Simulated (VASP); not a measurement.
Runs of VASP 6.6.1 on InGaP2. The structure is that of space group P-4m2 (No. 115), or close to it. The cells are those of the table. 

| task | level | cell | cutoff (eV) | gap on the mesh (eV) | pressure (GPa) | relaxed volume (Å³/atom) | largest force (eV/Å) |
| --- | --- | --- | --- | --- | --- | --- | --- |
| relaxation of cell and atoms | r2SCAN | relaxed from a = 4.044, b = 4.044, c = 5.760 Å, 4 atoms | 600 | 1.36 | 0.0 | 22.88 | - |
| relaxation of cell and atoms | PBE | relaxed from a = 3.845, b = 3.845, c = 5.437 Å, 4 atoms | 600 | 0.76 | 0.0 | 23.54 | - |
| single point | PBE | a = 4.004, b = 4.004, c = 5.713 Å, 4 atoms | 520 | 0.92 | (a) | - | 0.01 |
| single point | PBE | a = 4.044, b = 4.044, c = 5.760 Å, 4 atoms | 520 | (b) | 0.0 | - | - |
| single point | r2SCAN | a = 4.004, b = 4.004, c = 5.713 Å, 4 atoms | 520 | 1.35 | -0.1 | - | 0.01 |

Alike in all rows: potentials or basis VASP PAW PBE potentials, release 64 (Ga_d, P, In_d); no spin polarisation; k mesh 6 × 6 × 4; smearing fermi-dirac 0.02 eV.

Estimate the missing entries.

(a) 2.0; (b) 0.75.

Caveats: spin-orbit coupling is left out, which moves the levels of the heavy elements; the PAW data sets were made with another functional, which shifts forces and pressure a little (some runs); the volume moved by over 15 % at a fixed basis, so the end points are rough (some runs).

A k mesh can miss the band edges, and the runs leave out spin-orbit coupling on Ga, In.

Wall time of the runs with 4 atoms in the input: PBE single point (2 runs), 58 to 73 s each; r2SCAN single point, 5 min; r2SCAN cell relaxation, 8.2 min; PBE cell relaxation, 10 min. They ran on one MPI rank of various AMD EPYC and Intel Xeon processors. Launch command: `mpirun -np 1 vasp_std > vasp.out`. The times give a sense of scale, and aren't a controlled comparison. The hosts were shared with other jobs.
